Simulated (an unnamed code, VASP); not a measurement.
**Ti in VASP and in the unnamed code**

Contents of INCAR:

```
PREC = Accurate ; ENCUT = 600
EDIFF = 1E-6 ; ISMEAR = -1
SIGMA = 0.15 ; LREAL = F
LASPH = T ; NELM = 60
ALGO = Normal ; ISIF = 3
LWAVE = F ; LCHARG = F
IBRION = 2 ; NSW = 80
EDIFFG = -0.001
```

KPOINTS

```
regular mesh
0
Gamma
  15 15 8
```

Contents of POSCAR:

```
Ti
1.0
    2.8656338610      0.0000000000      0.0000000000
   -1.4328169305      2.4817117216      0.0000000000
    0.0000000000      0.0000000000      4.5275912432
Ti
2
Direct
    0.3333333333      0.6666666667      0.2500000000
    0.6666666667      0.3333333333      0.7500000000
```

Input for the unnamed code:

```yaml
crystal:
  lattice:
    - [2.865633861, 0.0, 0.0]
    - [-1.4328169305, 2.4817117216, 0.0]
    - [0.0, 0.0, 4.5275912432]
  atoms:
    - { symbol: Ti, position: [0.3333333333, 0.6666666667, 0.25] }
    - { symbol: Ti, position: [0.6666666667, 0.3333333333, 0.75] }
basis:
  ecutwfc: 600.0
kpoints:
  mp_grid: { grid: [15, 15, 8] }
hamiltonian:
  xc: lda
  pseudopotentials: { kind: paw, paw: { folder: soft_1 } }
scf:
  occupations: { method: fermi_dirac, width: 0.15 }
output:
  forces: true
  stress: true
  eigenvalues: true
relax:
  adjacent_minimum: "off"
  f_tol: 0.001
  max_steps: 60
  cell: { stress_tol: 0.01 }
```

Alike in both runs: task relaxation of cell and atoms; functional LDA; k mesh 15 × 15 × 8; occupations fermi-dirac, width 0.15 eV; no spin polarisation.

```csv
,VASP,unnamed code
version,VASP 6.6.1,unnamed code
potentials or method,"VASP PAW LDA potentials, release 64 (Ti_sv), cutoff 600 eV","scalar-relativistic, plane waves, PAW"
valence electrons in the cell,24,24
```

|  | VASP | unnamed code | unnamed code less VASP |
| --- | --- | --- | --- |
| gap on the k mesh at the Fermi level, each at its own relaxed structure (eV) | none | none | - |
| relaxed volume (Å³/atom) | 16.13 | 16.15 | +0.020 |
| relaxed cell length with the largest relative difference (Å) | 2.863 | 2.865 | +0.0015 |

LDA's correlation is that of Perdew and Zunger in VASP and of Perdew and Wang (1992) in the unnamed code. A gap of «none» marks a metal or a gap that the smearing closes.

Cost of the runs:

|  | VASP | unnamed code |
| --- | --- | --- |
| wall time | not given | 17 s |
| run on | 1 core | 4 threads |
| processor | AMD EPYC 9R45 (Zen 5) | Arm Neoverse V2 |
| launch command | `mpirun -np 1 vasp_std > vasp.out` | `dft run input.yaml --threads 4 --pin off --max-ram 10240MiB --backend cpu --events-out ev --progress --plain --runs-dir out` |

Each run was timed once on a host shared with other jobs, which can slow it. The unnamed code's time covers its whole relaxation, of 6 steps. The unnamed code was a development build.
